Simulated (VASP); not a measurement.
# ScSb2P3 (P6/mmm) in VASP: notebook

Runs on ScSb2P3. Level: PBE. Tasks: single point, relaxation of cell and atoms.

All numbers are computed with VASP 6.6.1; they aren't measurements. Logs are shortened: lines on timing, memory, paths and dates and some standing lists are left out, and cuts for length are marked.

**1. The cell of the first run**

The structure is hexagonal, space group P6/mmm (No. 191). The conventional cell has a = 5.306 Å, b = 5.306 Å, c = 5.337 Å, α = 90.00°, β = 90.00°, γ = 120.00°. Sc (site symmetry 6/mmm) has 6 Sb at 3.06 Å and 12 P at 3.76 Å within 4.0 Å. Within 4.0 Å of Sb (site symmetry -6m2) lie 3 Sc at 3.06 Å and 3 Sb at 3.06 Å and 6 P at 3.08 Å. P (site symmetry mmm) has 4 P at 2.65 Å and 4 Sb at 3.08 Å within 3.5 Å.

The cell was built from a structure type or drawn by symmetry, and may not be a known phase.

**2. Single point, PBE**

Input file INCAR:

```
SYSTEM = ScSb2P3
PREC = Accurate
ENCUT = 500
EDIFF = 1E-6
ISMEAR = 0
SIGMA = 0.1
LREAL = .FALSE.
LASPH = .TRUE.
NELM = 120
ALGO = Normal
ISIF = 2
LWAVE = .FALSE.
LCHARG = .FALSE.
GGA = PE
NBANDS = 27
GGA_COMPAT = .FALSE.
```

Input file KPOINTS:

```
regular mesh
0
G
  6 6 4
  0 0 0
```

Input file POSCAR:

```
ScSb2P3
1.0
    5.3058814794      0.0000000000      0.0000000000
   -2.6529407397      4.5950281507      0.0000000000
    0.0000000000      0.0000000000      5.3374816506
Sc Sb P
1 2 3
Direct
    0.0000000000      0.0000000000      0.0000000000
    0.6666666667      0.3333333333      0.0000000000
    0.3333333333      0.6666666667      0.0000000000
    0.5000000000      0.0000000000      0.5000000000
    0.5000000000      0.5000000000      0.5000000000
    0.0000000000      0.5000000000      0.5000000000
```

Potentials or basis: VASP PAW PBE potentials, release 64 (Sc_sv, Sb, P).

Launch:

```bash
$ cat potpaw_PBE.64/Sc_sv/POTCAR potpaw_PBE.64/Sb/POTCAR potpaw_PBE.64/P/POTCAR > POTCAR
$ mpirun -np 1 vasp_std > vasp.out
```

OUTCAR:

```text
SYSTEM = ScSb2P3
   PREC = Accurate
   ENCUT = 500
   EDIFF = 1E-6
   ISMEAR = 0
   LREAL = .FALSE.
   LASPH = .TRUE.
   NELM = 120
   ISIF = 2
   GGA = PE

 ion  position               nearest neighbor table
   1  0.000  0.000  0.000-   2 3.06   3 3.06   2 3.06   3 3.06   2 3.06   3 3.06
   2  0.667  0.333  0.000-   3 3.06   1 3.06   3 3.06   1 3.06   1 3.06   3 3.06   6 3.08   6 3.08
                             4 3.08   4 3.08   5 3.08   5 3.08
   3  0.333  0.667  0.000-   1 3.06   2 3.06   2 3.06   1 3.06   1 3.06   2 3.06   6 3.08   6 3.08
                             4 3.08   4 3.08   5 3.08   5 3.08
   4  0.500  0.000  0.500-   5 2.65   6 2.65   5 2.65   6 2.65   2 3.08   3 3.08   2 3.08   3 3.08

   5  0.500  0.500  0.500-   6 2.65   6 2.65   4 2.65   4 2.65   2 3.08   3 3.08   2 3.08   3 3.08

   6  0.000  0.500  0.500-   5 2.65   5 2.65   4 2.65   4 2.65   2 3.08   3 3.08   2 3.08   3 3.08

  LATTYP: Found a hexagonal cell.
 ALAT       =     5.3058814794
 C/A-ratio  =     1.0059556873

  Lattice vectors:

 A1 = (   5.3058814794,   0.0000000000,   0.0000000000)
 A2 = (  -2.6529407397,   4.5950281507,   0.0000000000)
 A3 = (   0.0000000000,   0.0000000000,   5.3374816506)

Analysis of symmetry for initial positions (statically):
=====================================================================
 Subroutine PRICEL returns:
 Original cell was already a primitive cell.

 Routine SETGRP: Setting up the symmetry group for a
 hexagonal supercell.

 Subroutine GETGRP returns: Found 24 space group operations
 (whereof 24 operations were pure point group operations)
 out of a pool of 24 trial point group operations.

The static configuration has the point symmetry D_6h.

Analysis of symmetry for dynamics (positions and initial velocities):
=====================================================================
 Subroutine PRICEL returns:
 Original cell was already a primitive cell.

 Routine SETGRP: Setting up the symmetry group for a
 hexagonal supercell.

 Subroutine GETGRP returns: Found 24 space group operations
 (whereof 24 operations were pure point group operations)
 out of a pool of 24 trial point group operations.

The dynamic configuration has the point symmetry D_6h.

 Subroutine INISYM returns: Found 24 space group operations
 (whereof 24 operations are pure point group operations),
 and found     1 'primitive' translations

----------------------------------------------------------------------------------------

                                     Primitive cell

  volume of cell :     130.1314

  direct lattice vectors                    reciprocal lattice vectors
     5.305881479  0.000000000  0.000000000     0.188470098  0.108813262  0.000000000
    -2.652940740  4.595028151  0.000000000     0.000000000  0.217626523  0.000000000
     0.000000000  0.000000000  5.337481651     0.000000000  0.000000000  0.187354274

  length of vectors
     5.305881479  5.305881479  5.337481651     0.217626523  0.217626523  0.187354274

  position of ions in fractional coordinates (direct lattice)
     0.000000000  0.000000000  0.000000000
     0.666666667  0.333333333  0.000000000
     0.333333333  0.666666667  0.000000000
     0.500000000  0.000000000  0.500000000
     0.500000000  0.500000000  0.500000000
     0.000000000  0.500000000  0.500000000

  ion indices of the primitive-cell ions
   primitive index   ion index
                 1           1
                 2           2
                 3           3
                 4           4
                 5           5
                 6           6

----------------------------------------------------------------------------------------

 KPOINTS: regular mesh

Automatic generation of k-mesh.
 Grid dimensions read from file:
 generate k-points for:    6    6    4

 Generating k-lattice:

  Cartesian coordinates                     Fractional coordinates (reciprocal lattice)
     0.031411683  0.018135544  0.000000000     0.166666667  0.000000000  0.000000000
     0.000000000  0.036271087  0.000000000     0.000000000  0.166666667  0.000000000
     0.000000000  0.000000000  0.046838569     0.000000000  0.000000000  0.250000000

  Length of vectors
     0.036271087  0.036271087  0.046838569

  Shift w.r.t. Gamma in fractional coordinates (k-lattice)
     0.000000000  0.000000000  0.000000000

 Subroutine IBZKPT returns following result:
 ===========================================

 Found     21 irreducible k-points:

 Following reciprocal coordinates:
            Coordinates               Weight
  0.000000  0.000000  0.000000      1.000000
  0.166667  0.000000  0.000000      6.000000
  0.333333  0.000000  0.000000      6.000000
  0.500000  0.000000  0.000000      3.000000
  0.166667  0.166667  0.000000      6.000000
  0.333333  0.166667  0.000000     12.000000
[... 13 lines left out ...]
  0.333333  0.166667  0.500000     12.000000
  0.333333  0.333333  0.500000      2.000000
   k-points           NKPTS =     21   k-points in BZ     NKDIM =     21   number of bands    NBANDS=     27
   number of dos      NEDOS =    301   number of ions     NIONS =      6
   total plane-waves  NPLWV =  64000
   dimension x,y,z NGX =    40 NGY =   40 NGZ =   40
   dimension x,y,z NGXF=    80 NGYF=   80 NGZF=   80
   ions per type =               1   2   3
   NGX,Y,Z   is equivalent  to a cutoff of  12.53, 12.53, 12.46 a.u.
   NGXF,Y,Z  is equivalent  to a cutoff of  25.07, 25.07, 24.92 a.u.
 SYSTEM =  ScSb2P3
   PREC   = accura    normal or accurate (medium, high low for compatibility)
   ISTART =      0    job   : 0-new  1-cont  2-samecut
   ICHARG =      2    charge: 1-file 2-atom 10-const
   ISPIN  =      1    spin polarized calculation?
   LNONCOLLINEAR =      F non collinear calculations
   LSORBIT =      F    spin-orbit coupling
   LASPH  =      T    aspherical Exc in radial PAW
   ENCUT  =  500.0 eV  36.75 Ry    6.06 a.u.   9.67  9.67  9.73*2*pi/ulx,y,z
   NELM   =    120;   NELMIN=  2; NELMDL= -5     # of ELM steps
   EDIFF  = 0.1E-05   stopping-criterion for ELM
   LREAL  =      F    real-space projection
[... 7 lines left out ...]
   TEBEG  =    0.0;   TEEND  =   0.0 temperature during run
   PSTRESS=    0.0 pullay stress
   NELECT =      36.0000    total number of electrons
   NUPDOWN=      -1.0000    fix difference up-down
   EMIN   =  10.00;   EMAX   =-10.00  energy-range for DOS
   EFERMI =   0.00;   METHOD = LEGACY
   ISMEAR =     0;   SIGMA  =   0.10  broadening in eV -4-tet -1-fermi 0-gaus
   EFERMI_NEDOS =   21; number of points for ismear=-14 and -15
   IALGO  =     38    algorithm
   IMIX   =      4    mixing-type and parameters
     AMIX     =   0.40;   BMIX     =  1.00
     AMIX_MAG =   1.60;   BMIX_MAG =  1.00
  volume/ion in A,a.u.               =      21.69       146.36
  Fermi-wavevector in a.u.,A,eV,Ry     =   1.066715  2.015799 15.481802  1.137880
  Thomas-Fermi vector in A             =   2.202308
   LORBIT       =      0    0 simple, 1 ext, 2 COOP (PROOUT), +10 PAW based schemes
   GGA     = PE    functional components
   LHFCALC =     F    Hartree Fock is set to
   AEXX    =    0.0000 exact exchange contribution
   IVDW    =     0    specifies the selected vdW correction
   LEPSILON=     F    determine dielectric tensor
   LRPA    =     F    only Hartree local field effects (RPA)
 non-spin polarized calculation
 Gauss-broadening in eV      SIGMA  =   0.10
  energy-cutoff  :      500.00
  volume of cell :      130.13
 maximum number of plane-waves:      3343
 NGX is ok and might be reduce to    40
   NGX = 19   NGY = 19   NGZ = 19

 number of electron      36.0000000 magnetization

 Free energy of the ion-electron system (eV)
  ---------------------------------------------------
  ext. energy  EPLUGINS =         0.00000000
  ---------------------------------------------------
  free energy    TOTEN  =       -28.57809167 eV

  energy without entropy =      -28.55578224  energy(sigma->0) =      -28.56693696

 E-fermi :   7.1807     XC(G=0): -10.1960

 val. band max:        7.1713207084   @ k =   0.1667   0.1667   0.5000
 cond. band min:       7.1908998496   @ k =   0.1667   0.1667   0.2500
 fundamental gap:      0.0195791412
 Fermi energy:         7.1807358864

 k-point     1 :       0.0000    0.0000    0.0000
  band No.  band energies     occupation
      1     -43.0276      2.00000
      2     -21.8650      2.00000
      3     -21.5543      2.00000
      4     -21.5543      2.00000
      5      -6.5667      2.00000
      6      -2.6214      2.00000
[... 19 lines left out ...]
     26      10.2345      0.00000
     27      11.4635      0.00000

 k-point     2 :       0.1667    0.0000    0.0000
  band No.  band energies     occupation
      1     -43.0275      2.00000
      2     -21.8649      2.00000
      3     -21.5554      2.00000
      4     -21.5546      2.00000
      5      -6.4088      2.00000
      6      -2.5168      2.00000
[... 19 lines left out ...]
     26      10.7934      0.00000
     27      10.8325      0.00000

 k-point     3 :       0.3333    0.0000    0.0000
  band No.  band energies     occupation
      1     -43.0275      2.00000
      2     -21.8648      2.00000
      3     -21.5576      2.00000
      4     -21.5552      2.00000
      5      -5.9678      2.00000
      6      -3.7689      2.00000
[... 19 lines left out ...]
     26      10.1859      0.00000
     27      11.2369      0.00000

 k-point     4 :       0.5000    0.0000    0.0000
  band No.  band energies     occupation
      1     -43.0275      2.00000
      2     -21.8647      2.00000
      3     -21.5587      2.00000
      4     -21.5555      2.00000
      5      -5.5544      2.00000
      6      -4.4572      2.00000
[... 19 lines left out ...]
     26      10.0675      0.00000
     27      11.9002      0.00000
[... 426 lines left out ...]
      4     -21.5552      2.00000
      5      -5.4254      2.00000
      6      -4.0621      2.00000
[... 19 lines left out ...]
     26      10.4588      0.00000
     27      10.6763      0.00000

 k-point    20 :       0.3333    0.1667    0.5000
  band No.  band energies     occupation
      1     -43.0274      2.00000
      2     -21.8652      2.00000
      3     -21.5580      2.00000
      4     -21.5560      2.00000
      5      -4.9303      2.00000
      6      -3.7407      2.00000
[... 19 lines left out ...]
     26       9.4368      0.00000
     27       9.9182      0.00000

 k-point    21 :       0.3333    0.3333    0.5000
  band No.  band energies     occupation
      1     -43.0274      2.00000
      2     -21.8652      2.00000
      3     -21.5574      2.00000
      4     -21.5574      2.00000
      5      -4.3796      2.00000
      6      -4.3796      2.00000
[... 19 lines left out ...]
     26       9.4382      0.00000
     27       9.4383      0.00000

------------------------ aborting loop because EDIFF is reached ----------------------------------------

  FORCE on cell =-STRESS in cart. coord.  units (eV):
  Direction    XX          YY          ZZ          XY          YZ          ZX
  --------------------------------------------------------------------------------------
  -------------------------------------------------------------------------------------
  Total       -0.0261145     -0.0261145     -0.0928262      0.0000000      0.0000000      0.0000000
  in kB       -0.3215221     -0.3215221     -1.1428757      0.0000000      0.0000000      0.0000000
  external PRESSURE =      -0.5953067 kB  Pullay stress =       0.0000000 kB

 VOLUME and BASIS-vectors are now :
 -----------------------------------------------------------------------------
  energy-cutoff  :      500.00
  volume of cell :      130.13
      direct lattice vectors                 reciprocal lattice vectors
     5.305881479  0.000000000  0.000000000     0.188470098  0.108813262  0.000000000
    -2.652940740  4.595028151  0.000000000     0.000000000  0.217626523  0.000000000
     0.000000000  0.000000000  5.337481651     0.000000000  0.000000000  0.187354274

 POSITION                                       TOTAL-FORCE (eV/Angst)
 -----------------------------------------------------------------------------------
      0.00000      0.00000      0.00000        -0.000000      0.000000     -0.000000
      2.65294      1.53168      0.00000         0.000000      0.000000     -0.000000
     -0.00000      3.06335      0.00000        -0.000000     -0.000000      0.000000
      2.65294      0.00000      2.66874        -0.000000      0.000000     -0.000000
      1.32647      2.29751      2.66874        -0.000000      0.000000     -0.000000
     -1.32647      2.29751      2.66874        -0.000000      0.000000     -0.000000
 -----------------------------------------------------------------------------------
    total drift:                                0.000000      0.000000      0.000000

  FREE ENERGIE OF THE ION-ELECTRON SYSTEM (eV)
  ---------------------------------------------------
  free  energy   TOTEN  =       -28.5780916715 eV

  energy  without entropy=      -28.5557822429  energy(sigma->0) =      -28.56693696
```

Wall time 48 s (1 thread of AMD EPYC 9R45 (Zen 5), shared host); peak memory 0.24 GiB.

What came out:

```
Free energy            : -28.5781 eV
Pressure               : -0.1 GPa
Band gap on the k mesh : zero (bands 18 and 19 overlap by 0.86 eV)
```

Stress tensor (GPa, compression positive):
```
-0.03  0.00  0.00
 0.00 -0.03  0.00
 0.00  0.00 -0.11
```

Caveat: spin-orbit coupling is left out, which moves the levels of the heavy elements.

**3. Relaxation of cell and atoms, PBE**

This run uses another cell than the first one, of 23.98 Å³/atom.

Input file INCAR:

```
PREC = Accurate
ENCUT = 500
EDIFF = 1E-7
ISMEAR = 0
SIGMA = 0.1
LREAL = F
LASPH = T
NELM = 120
ALGO = Normal
ISIF = 3
LWAVE = F
LCHARG = F
GGA = PE
IBRION = 2
NSW = 90
EDIFFG = -0.04
GGA_COMPAT = F
NELMIN = 4
```

Input file KPOINTS:

```
regular mesh
0
Gamma
  3 3 4
```

Input file POSCAR:

```
ScSb2P3
1.0
    6.0026699600      0.0000000000      0.0000000000
   -3.0013349800      5.1984646700      0.0000000000
    0.0000000000      0.0000000000      4.6107747300
Sc Sb P
1 2 3
Direct
    0.0000000000      0.0000000000      0.0000000000
    0.6666666700      0.3333333300      0.0000000000
    0.3333333300      0.6666666700      0.0000000000
    0.5000000000      0.0000000000      0.5000000000
    0.5000000000      0.5000000000      0.5000000000
    0.0000000000      0.5000000000      0.5000000000
```

Potentials or basis: VASP PAW PBE potentials, release 64 (Sc_sv, Sb, P).

Launch:

```bash
$ cat potpaw_PBE.64/Sc_sv/POTCAR potpaw_PBE.64/Sb/POTCAR potpaw_PBE.64/P/POTCAR > POTCAR
$ mpirun -np 1 vasp_std > vasp.out
```

It took 2.5 min on 1 thread of AMD EPYC 9R45 (Zen 5), shared host; peak memory 0.27 GiB.

The run converged. Its results:

- Free energy: -27.5804 eV
- Relaxed volume: 22.06 Å³/atom
- Relaxed cell: a = 5.726 Å, b = 5.726 Å, c = 4.663 Å, α = 90.00°, β = 90.00°, γ = 120.00°
- Space group after relaxing (to 0.1 Å): P6/mmm (No. 191)
- Energy gained by relaxing: 31.7 meV/atom
- Ionic steps: 8
- Pressure after relaxing: 0.0 GPa
- Band gap on the k mesh: zero (bands 18 and 19 overlap by 1.41 eV)

The path:
| step | energy change (eV) | largest force (eV/Å) | pressure (GPa) | volume (Å³) |
| --- | --- | --- | --- | --- |
| 1 | 0.0000 | 0.0000 | -4.23 | 143.88 |
| 2 | -0.1380 | 0.0000 | 1.44 | 131.09 |
| 3 | -0.1476 | 0.0000 | 0.14 | 133.51 |
| 4 | -0.1701 | 0.0000 | 0.14 | 132.96 |
| 5 | -0.1886 | 0.0000 | 0.26 | 132.05 |
| 6 | -0.1895 | 0.0000 | 0.34 | 131.76 |
| 7 | -0.1897 | 0.0000 | -0.29 | 132.95 |
| 8 | -0.1902 | 0.0000 | 0.00 | 132.39 |

Final structure:
```
CELL_PARAMETERS angstrom
5.72564 0.00000 0.00000
-2.86282 4.95855 0.00000
0.00000 0.00000 4.66300
ATOMIC_POSITIONS crystal
Sc 0.00000 0.00000 0.00000
Sb 0.66667 0.33333 0.00000
Sb 0.33333 0.66667 0.00000
P 0.50000 0.00000 0.50000
P 0.50000 0.50000 0.50000
P 0.00000 0.50000 0.50000
```

Levels at points of the mesh, in eV from the Fermi level:
```
           k point  band 13  band 14  band 15  band 16  band 17  band 18  band 19  band 20  band 21  band 22
(0.00, 0.00, 0.00)    -2.99    -2.09    -2.09    -1.54    -1.54    -1.41    -0.48     0.56     0.56     1.29
(0.00, 0.00, 0.50)    -3.90    -3.90    -1.22    -1.22     0.30     0.93     1.28     1.28     1.35     1.35
```

Caveat: the k points lie up to 0.42 Å⁻¹ apart in the final cell, too coarse for converged energies and pressures of a metal; spin-orbit coupling is left out, which moves the levels of the heavy elements.

(Continued in part 2 of 2.)
